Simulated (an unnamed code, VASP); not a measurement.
**C in VASP and in the unnamed code**

File INCAR:

```
PREC     = Accurate       # precision mode
ENCUT    = 600            # plane-wave cutoff, eV
EDIFF    = 1E-6           # SCF threshold, eV
ISMEAR   = 0              # smearing method
SIGMA    = 0.1            # smearing width, eV
LREAL    = False          # projectors in reciprocal space
LASPH    = True           # aspherical terms in the spheres
NELM     = 60             # most SCF steps
ALGO     = Normal         # electronic algorithm
ISIF     = 3              # what is computed and relaxed
LWAVE    = False          # write WAVECAR
LCHARG   = False          # write CHGCAR
GGA      = PE             # functional
IBRION   = 2              # ionic algorithm
NSW      = 90             # ionic steps
EDIFFG   = -0.04          # ionic threshold
```

Contents of KPOINTS:

```
regular mesh
0
Gamma
  10 10 8
```

File POSCAR:

```
C
1.0
    1.5858067200      0.0000000000      0.0000000000
    0.0000000000      1.5504077900      0.0000000000
   -0.1027796300      0.0000000000      2.1420951700
C
1
Direct
    0.5000000000      0.0000000000      0.0000000000
```

Input for the unnamed code:

```yaml
crystal:
  lattice:
    - [1.58580672, 0.0, 0.0]
    - [0.0, 1.55040779, 0.0]
    - [-0.10277963, 0.0, 2.14209517]
  atoms:
    - { symbol: C, position: [0.5, 0.0, 0.0] }
basis:
  ecutwfc: 420
kpoints:
  mp_grid: { grid: [10, 10, 8] }
hamiltonian:
  xc: pbe
scf:
  occupations: { method: gaussian, width: 0.1 }
  lower_state_search: "off"
output:
  forces: true
  stress: true
  eigenvalues: true
relax:
  adjacent_minimum: "off"
  f_tol: 0.04
  max_steps: 70
  cell: { stress_tol: 0.4 }
```

Alike in both runs: task relaxation of cell and atoms; functional PBE; k mesh 10 × 10 × 8; occupations gaussian, width 0.1 eV; no spin polarisation.

|  | VASP | unnamed code |
| --- | --- | --- |
| version | VASP 6.6.1 | unnamed code |
| potentials or method | VASP PAW PBE potentials, release 64 (C), cutoff 600 eV | scalar-relativistic, plane waves, PAW |
| valence electrons in the cell | 4 | 4 |

|  | VASP | unnamed code | unnamed code less VASP |
| --- | --- | --- | --- |
| gap on the k mesh at the Fermi level, each at its own relaxed structure (eV) | none | none | - |
| relaxed volume (Å³/atom) | 7.67 | 9.43 | +1.757 |
| relaxed length of the cell vector where the two differ most in proportion (Å) | 2.951 | 3.615 | +0.6645 |

A gap of «none» marks a metal or a gap that the smearing closes. One of these differences is far larger than is usual between the two programs; its cause wasn't traced.

The k mesh is coarse, so the values compare programs but aren't converged. Noted on VASP's run: the volume moved by over 15 %.

How long it took:

|  | VASP | unnamed code |
| --- | --- | --- |
| wall time | not given | 84 s |
| run on | 1 core | 1 thread |
| processor | Intel Xeon 8259CL | Intel Xeon at 2.5 GHz (Skylake/Cascade Lake) |
| launch command | `mpirun -np 1 vasp_std > vasp.out` | `dft run input.yaml --threads 1 --pin off --max-ram 2560MiB --backend cpu --events-out ev --progress --plain --runs-dir out` |

Each run was timed once on a host shared with other jobs, which can slow it. The unnamed code's time covers its whole relaxation, of 29 steps. The unnamed code was a development build. These times show the scale of the cost.
